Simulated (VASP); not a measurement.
# Li8HF7 (P1) in VASP: single point with HSE06

Aim: the single point of Li8HF7 with HSE06.

Everything below comes from runs of VASP 6.6.1. Logs are shortened: lines on timing, memory, paths and dates and some standing lists are left out, and cuts for length are marked.

**1. The cell of the first run**

The typed cell holds 64 atoms: a = 8.017 Å, b = 8.017 Å, c = 8.017 Å, α = 90.00°, β = 90.00°, γ = 90.00°.

**2. Single point, HSE06**

Contents of POSCAR:

```
Li8HF7
1.0
    8.0174070000      0.0000000000      0.0000000000
    0.0000000000      8.0174070000      0.0000000000
    0.0000000000      0.0000000000      8.0174070000
F H Li
28 4 32
Direct
    0.2504070000      0.9999510000      0.0002490000
    0.2503670000      0.9996990000      0.5004670000
    0.2503710000      0.5000600000      0.0007020000
    0.2507070000      0.5003590000      0.4995530000
    0.7503260000      0.0000360000      0.5001240000
    0.7503240000      0.4998580000      0.0004640000
    0.7503840000      0.5001810000      0.5000970000
    0.0004730000      0.2501780000      0.9996930000
    0.0004330000      0.2503380000      0.5004020000
    0.0003240000      0.7503550000      0.0008390000
    0.9998210000      0.7504560000      0.4996620000
    0.5002880000      0.2502580000      0.9995840000
    0.5005210000      0.2502560000      0.5007120000
    0.5002630000      0.7496850000      0.0004530000
    0.5009630000      0.7498330000      0.5003690000
    0.0005460000      0.0000200000      0.2501110000
    0.0005150000      0.9998690000      0.7501960000
    0.0001680000      0.5001840000      0.2501260000
    0.5000670000      0.0001780000      0.2503180000
    0.5000660000      0.0000180000      0.7501830000
    0.5005620000      0.4997510000      0.2502120000
    0.5005420000      0.5003080000      0.7504040000
    0.2506050000      0.2497580000      0.2502450000
    0.2504530000      0.2502250000      0.7502300000
    0.2507230000      0.7501100000      0.2503840000
    0.7503920000      0.2499670000      0.2502710000
    0.7505270000      0.2501310000      0.7500620000
    0.7498150000      0.7501230000      0.2501500000
    0.7500240000      0.9999710000      0.9999630000
    0.0003670000      0.5018290000      0.7499230000
    0.2502290000      0.7495290000      0.7504820000
    0.7504150000      0.7505110000      0.7514360000
    0.0008750000      0.9998910000      0.0001510000
    0.0004750000      0.0001960000      0.5002550000
    0.0004420000      0.5005060000      0.0007310000
    0.0007190000      0.5004980000      0.4995760000
    0.4998800000      0.9993030000      0.9999900000
    0.5004330000      0.9993200000      0.5010370000
    0.5003410000      0.5009520000      0.9997080000
    0.5001970000      0.5009230000      0.5006510000
    0.2505510000      0.2503200000      0.9997930000
    0.2507930000      0.2496230000      0.5003330000
    0.2500440000      0.7497050000      0.0007620000
    0.2495540000      0.7500780000      0.4997150000
    0.7503620000      0.2515710000      0.9993820000
    0.7504920000      0.2504680000      0.5007610000
    0.7506140000      0.7486340000      0.0009610000
    0.7513020000      0.7500540000      0.4997150000
    0.2507820000      0.0000020000      0.2498190000
    0.2506960000      0.0011000000      0.7507620000
    0.2507980000      0.5000340000      0.2500980000
    0.2512720000      0.4993590000      0.7501280000
    0.7497600000      0.0003820000      0.2510340000
    0.7501900000      0.0009230000      0.7496050000
    0.7504560000      0.4995610000      0.2504060000
    0.7499340000      0.4995120000      0.7497190000
    0.0001480000      0.2495170000      0.2501150000
    0.0003530000      0.2491850000      0.7501660000
    0.0000690000      0.7505740000      0.2501400000
    0.9996400000      0.7518300000      0.7506980000
    0.5007100000      0.2501820000      0.2502950000
    0.5004690000      0.2500790000      0.7502380000
    0.5007040000      0.7499400000      0.2507200000
    0.5007240000      0.7500680000      0.7504130000
```

Contents of INCAR.step1:

```
  PREC = Accurate
  ENCUT = 520
  EDIFF = 1E-5
  ISMEAR = -1
  SIGMA = 0.05
  LREAL = Auto
  LASPH = T
  NELM = 80
  ALGO = Normal
  ISIF = 2
  LWAVE = T
  GGA = PE
  NBANDS = 186
```

Contents of INCAR.step2:

```
  PREC = Accurate
  ENCUT = 520
  EDIFF = 1E-6
  ISMEAR = -1
  SIGMA = 0.05
  LREAL = Auto
  LASPH = T
  NELM = 80
  ALGO = Normal
  ISIF = 2
  LWAVE = F
  LCHARG = T
  GGA = PE
  LHFCALC = T
  HFSCREEN = 0.2079
  PRECFOCK = Fast
  LELF = T
  LVHAR = T
  ISTART = 1
  NBANDS = 186
```

Contents of KPOINTS:

```
regular mesh
0
Gamma
  1 1 1
```

Potentials or basis: VASP PAW PBE potentials, release 64 (F, H, Li_sv).

The run is started by

```
$ cat potpaw_PBE.64/F/POTCAR potpaw_PBE.64/H/POTCAR potpaw_PBE.64/Li_sv/POTCAR > POTCAR
$ cp INCAR.step1 INCAR
$ mpirun -np 1 vasp_gam > vasp.out
$ cp INCAR.step2 INCAR
$ mpirun -np 1 vasp_gam > vasp.out
```

OUTCAR:

```text
PREC = Accurate
   ENCUT = 520
   EDIFF = 1E-6
   ISMEAR = -1
   LREAL = Auto
   LASPH = T
   NELM = 80
   ISIF = 2
   GGA = PE
   LHFCALC = T
   HFSCREEN = 0.2079
   PRECFOCK = Fast
   ISTART = 1

 ion  position               nearest neighbor table
   1  0.250  1.000  0.000-  37 2.00  50 2.00  33 2.00  49 2.00  43 2.01  41 2.01
   2  0.250  1.000  0.500-  44 2.00  34 2.00  42 2.00  38 2.00  50 2.01  49 2.01
   3  0.250  0.500  0.001-  51 2.00  43 2.00  41 2.00  35 2.00  39 2.00  52 2.01
   4  0.251  0.500  0.500-  51 2.00  40 2.00  44 2.00  36 2.00  52 2.01  42 2.01
   5  0.750  0.000  0.500-  53 2.00  54 2.00  38 2.00  48 2.00  34 2.01  46 2.01
   6  0.750  0.500  0.000-  45 1.99  47 1.99  55 2.00  39 2.00  35 2.01  56 2.01
[... 38 lines left out ...]
  45  0.750  0.252  0.999-   6 1.99  27 2.00  12 2.00   8 2.01  26 2.01
  46  0.750  0.250  0.501-  27 2.00   7 2.00   9 2.00  13 2.00   5 2.01  26 2.01
  47  0.751  0.749  0.001-   6 1.99  28 2.00  10 2.00  14 2.01
  48  0.751  0.750  0.500-  11 1.99  28 2.00   7 2.00   5 2.00  15 2.01
  49  0.251  0.000  0.250-  19 2.00   1 2.00  23 2.00  25 2.00  16 2.01   2 2.01
  50  0.251  0.001  0.751-  24 2.00  20 2.00   1 2.00  17 2.01   2 2.01
  51  0.251  0.500  0.250-   3 2.00   4 2.00  21 2.00  25 2.00  23 2.01  18 2.01
  52  0.251  0.499  0.750-  24 2.00  22 2.00   3 2.01   4 2.01
  53  0.750  0.000  0.251-   5 2.00  26 2.00  19 2.00  28 2.01  16 2.01
  54  0.750  0.001  0.750-  27 2.00   5 2.00  20 2.01  17 2.01
  55  0.750  0.500  0.250-  26 2.00   7 2.00  18 2.00  21 2.00   6 2.00  28 2.01
  56  0.750  0.500  0.750-  27 2.00  22 2.00   7 2.00   6 2.01
  57  0.000  0.250  0.250-  16 2.00  26 2.00   9 2.01   8 2.01  23 2.01  18 2.01
  58  0.000  0.249  0.750-  17 2.00   8 2.00   9 2.00  27 2.00  24 2.01
  59  0.000  0.751  0.250-  10 2.00  16 2.00  11 2.00  28 2.01  18 2.01  25 2.01
  60  1.000  0.752  0.751-  17 1.99  10 2.01  11 2.01
  61  0.501  0.250  0.250-  21 2.00  26 2.00  19 2.00  23 2.01  13 2.01  12 2.01
  62  0.500  0.250  0.750-  12 2.00  13 2.00  24 2.00  27 2.00  20 2.00  22 2.01
  63  0.501  0.750  0.251-  28 2.00  15 2.00  25 2.00  21 2.01  19 2.01  14 2.01
  64  0.501  0.750  0.750-  22 2.00  20 2.00  14 2.00  15 2.00

  LATTYP: Found a simple cubic cell.
 ALAT       =     8.0174070000

  Lattice vectors:

 A1 = (   8.0174070000,   0.0000000000,   0.0000000000)
 A2 = (   0.0000000000,   8.0174070000,   0.0000000000)
 A3 = (   0.0000000000,   0.0000000000,   8.0174070000)

Analysis of symmetry for initial positions (statically):
=====================================================================
 Subroutine PRICEL returns:
 Original cell was already a primitive cell.

[... 236 lines left out ...]
   ISMEAR =    -1;   SIGMA  =   0.05  broadening in eV -4-tet -1-fermi 0-gaus
   EFERMI_NEDOS =   21; number of points for ismear=-14 and -15
   IALGO  =     38    algorithm
   IMIX   =      1    mixing-type and parameters
     AMIX     =   0.40;   BMIX     =  1.00
     AMIX_MAG =   1.60;   BMIX_MAG =  1.00
  volume/ion in A,a.u.               =       8.05        54.34
  Fermi-wavevector in a.u.,A,eV,Ry     =   1.360833  2.571601 25.196169  1.851866
  Thomas-Fermi vector in A             =   2.487461
   LORBIT       =      0    0 simple, 1 ext, 2 COOP (PROOUT), +10 PAW based schemes
   GGA     = PE    functional components
   LHFCALC =     T    Hartree Fock is set to
   PRECFOCK=fast      Normal, Fast or Accurate (Low or Medium for compatibility)
   ENCUT4O =  -1.0   cutoff for four orbital integrals eV
   NKREDX  =     1    reduce k-point grid by
   NKREDY  =     1    reduce k-point grid by
   NKREDZ  =     1    reduce k-point grid by
   AEXX    =    0.2500 exact exchange contribution
   HFSCREEN=    0.2079 screening length (either q_TF or 0.3 A-1)
   HFSCREENC=   0.2079 screening length for correlation (either q_TF or 0.3 A-1)
   ENCUTFOCK=  -1.0 apply spherical cutoff to Coloumb kernel
   IVDW    =     0    specifies the selected vdW correction
   LEPSILON=     F    determine dielectric tensor
   LRPA    =     F    only Hartree local field effects (RPA)
 non-spin polarized calculation
  energy-cutoff  :      520.00
  volume of cell :      515.35
 maximum number of plane-waves:      6975
 NGX is ok and might be reduce to    60

 number of electron     295.9999306 magnetization

 Free energy of the ion-electron system (eV)
  ---------------------------------------------------
  ext. energy  EPLUGINS =         0.00000000
  ---------------------------------------------------
  free energy    TOTEN  =      -345.90943233 eV

  energy without entropy =     -345.90943233  energy(sigma->0) =     -345.90943233

 E-fermi :   1.6394     XC(G=0):  -8.0803

 val. band max:        0.3379202667   @ k =   0.0000   0.0000   0.0000
 cond. band min:       8.8229040029   @ k =   0.0000   0.0000   0.0000
 fundamental gap:      8.4849837362
 Fermi energy:         1.6394448765

 k-point     1 :       0.0000    0.0000    0.0000
  band No.  band energies     occupation
      1     -45.9004      2.00000
      2     -45.8751      2.00000
      3     -45.8694      2.00000
      4     -45.8652      2.00000
      5     -45.8643      2.00000
      6     -45.8603      2.00000
[... 152 lines left out ...]
    159      10.4331      0.00000
    160      10.5398      0.00000
 [bands above 160 left out]

------------------------ aborting loop because EDIFF is reached ----------------------------------------

  FORCE on cell =-STRESS in cart. coord.  units (eV):
  Direction    XX          YY          ZZ          XY          YZ          ZX
  --------------------------------------------------------------------------------------
  -------------------------------------------------------------------------------------
  Total       -0.1721744     -0.3589330     -0.3479508     -0.0088584     -0.0205098     -0.0182378
  in kB       -0.5352755     -1.1158921     -1.0817492     -0.0275400     -0.0637632     -0.0566999
  external PRESSURE =      -0.9109723 kB  Pullay stress =       0.0000000 kB

 VOLUME and BASIS-vectors are now :
 -----------------------------------------------------------------------------
  energy-cutoff  :      520.00
  volume of cell :      515.35
      direct lattice vectors                 reciprocal lattice vectors
     8.017407000  0.000000000  0.000000000     0.124728606  0.000000000  0.000000000
     0.000000000  8.017407000  0.000000000     0.000000000  0.124728606  0.000000000
     0.000000000  0.000000000  8.017407000     0.000000000  0.000000000  0.124728606

 POSITION                                       TOTAL-FORCE (eV/Angst)
 -----------------------------------------------------------------------------------
      2.00761      8.01701      0.00200         0.000425     -0.000598     -0.015420
      2.00729      8.01499      4.01245         0.001169      0.005448      0.009189
      2.00733      4.00918      0.00563        -0.004917      0.001445     -0.021331
      2.01002      4.01158      4.00512        -0.010346     -0.004954      0.025780
      6.01567      0.00029      4.00970         0.002502     -0.002597      0.013329
      6.01565      4.00757      0.00372         0.010574     -0.000491     -0.023333
[... 56 lines left out ...]
      4.01435      6.01257      2.01012        -0.007856      0.003986     -0.002769
      4.01451      6.01360      6.01637        -0.008939      0.013911      0.014769
 -----------------------------------------------------------------------------------
    total drift:                                0.180261      0.024493      0.102294

  FREE ENERGIE OF THE ION-ELECTRON SYSTEM (eV)
  ---------------------------------------------------
  free  energy   TOTEN  =      -345.9094323343 eV

  energy  without entropy=     -345.9094323343  energy(sigma->0) =     -345.90943233
```

It took 14 min on 1 thread of Intel Xeon 8481C, shared host; peak memory 0.66 GiB.

Results:

```yaml
Free_energy: -345.9094 eV
Largest_force: 0.040 eV/Å
Band_gap_on_the_k_mesh: 8.48 eV
```

Forces on the atoms (eV/Å):
```
F    0.000 -0.001 -0.015
F    0.001  0.005  0.009
F   -0.005  0.001 -0.021
F   -0.010 -0.005  0.026
F    0.003 -0.003  0.013
F    0.011  0.000 -0.023
F    0.008  0.001  0.016
F   -0.010  0.001 -0.004
F    0.000 -0.005  0.006
F    0.004 -0.006 -0.004
F    0.009 -0.002  0.015
F    0.005 -0.005  0.002
F    0.001 -0.006  0.007
F   -0.004  0.009 -0.016
F   -0.009  0.011  0.022
F   -0.012  0.009  0.002
F   -0.003  0.019 -0.003
F    0.001 -0.002  0.001
F    0.013 -0.003 -0.001
F    0.005 -0.010 -0.001
F    0.002  0.009  0.001
F    0.001  0.018 -0.007
F   -0.010  0.003 -0.001
F   -0.012 -0.001 -0.004
F   -0.008  0.000  0.000
F    0.005 -0.003 -0.003
F    0.011  0.004  0.005
F    0.016  0.006  0.004
H    0.005 -0.018 -0.025
H   -0.009 -0.004  0.005
H   -0.024 -0.008 -0.007
H    0.025 -0.003 -0.002
Li   0.005 -0.008 -0.009
Li  -0.004 -0.013  0.002
Li  -0.003  0.006  0.003
Li  -0.009  0.005 -0.009
Li  -0.017  0.007 -0.003
Li  -0.008  0.006 -0.019
Li  -0.004 -0.016  0.010
Li   0.001 -0.012 -0.012
Li   0.004  0.008  0.014
Li   0.003  0.009 -0.012
Li  -0.003 -0.008  0.013
Li  -0.003 -0.005 -0.015
Li   0.004  0.030  0.026
Li   0.006  0.010 -0.019
Li   0.008 -0.026  0.010
Li   0.010 -0.013 -0.022
Li   0.011  0.000  0.002
Li   0.008 -0.002  0.003
Li   0.005 -0.004  0.003
Li   0.024 -0.006  0.001
Li  -0.002 -0.002  0.027
Li  -0.003  0.011 -0.017
Li   0.002  0.011  0.005
Li  -0.017 -0.016 -0.003
Li   0.001  0.001 -0.007
Li  -0.005 -0.030  0.008
Li  -0.004  0.006 -0.006
Li   0.011  0.030  0.012
Li  -0.011 -0.004 -0.006
Li  -0.001 -0.004  0.011
Li  -0.008  0.004 -0.003
Li  -0.009  0.014  0.015
```

Levels at points of the mesh, in eV from the valence-band top:
| k point | band 144 | band 145 | band 146 | band 147 | band 148 | band 149 | band 150 | band 151 | band 152 | band 153 |
| --- | --- | --- | --- | --- | --- | --- | --- | --- | --- | --- |
| (0.00, 0.00, 0.00) | -3.40 | -1.17 | -0.81 | -0.48 | 0.00 | 8.49 | 8.70 | 8.89 | 8.98 | 9.07 |

Caveat: the k points lie up to 0.78 Å⁻¹ apart; the cutoff is under 1.25 times the usual one of these potentials, so pressure, stress and relaxed cells hold a basis-set (Pulay) error; the PAW data sets were made with another functional, which shifts forces and pressure a little.
